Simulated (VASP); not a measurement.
Set up this calculation in VASP 6.6.1, as the native input.

```yaml
Task: single point
Functional: PBE
Potentials_or_basis: VASP PAW PBE potentials, release 64 (Fe)
Cutoff: 600 eV
k_mesh: 17 × 17 × 10
Occupations: fermi-dirac, width 0.08 eV
Spin: no spin polarisation
Dipole_correction: no
Further_INCAR_settings: ALGO = Normal; EDIFF = 1e-06; NBANDS = 15
```

The structure of Fe lies in POSCAR:

```
Fe
1.0
    2.4341575853      0.0000000000      0.0000000000
   -1.2170787927      2.1080423057      0.0000000000
    0.0000000000      0.0000000000      3.7266764359
Fe
2
Direct
    0.3333333333      0.6666666667      0.2500000000
    0.6666666667      0.3333333333      0.7500000000
```

This isn't the form of Fe at room conditions, which is bcc.

This cell differs from its parent crystal: zz strain of -3 %.

These files were run (other wordings do the same):

INCAR

```
  ALGO = Normal
  EDIFF = 1E-6
  ENCUT = 600
  GGA = PE
  GGA_COMPAT = F
  ISIF = 2
  ISMEAR = -1
  LASPH = T
  LCHARG = F
  LREAL = F
  LWAVE = F
  NBANDS = 15
  NELM = 120
  PREC = Accurate
  SIGMA = 0.08
```

KPOINTS

```
k-points
0
Gamma
  17 17 10
```

Potentials or basis: VASP PAW PBE potentials, release 64 (Fe).

Command:

```bash
$ cat potpaw_PBE.64/Fe/POTCAR > POTCAR
$ mpirun -np 1 vasp_std > vasp.out
```

It gave:

The pressure is 21.6 GPa and the band gap on the k mesh is zero (bands 8 and 9 overlap by 1.98 eV).

Caveat: the cell differs from its parent crystal (zz strain of -3 %); the cell stands under pressure; the run has no spin polarisation.

Run time: 31 s on 1 thread of AMD EPYC 9R45 96-Core Processor (Zen 5) (shared host), peak memory 0.15 GiB.
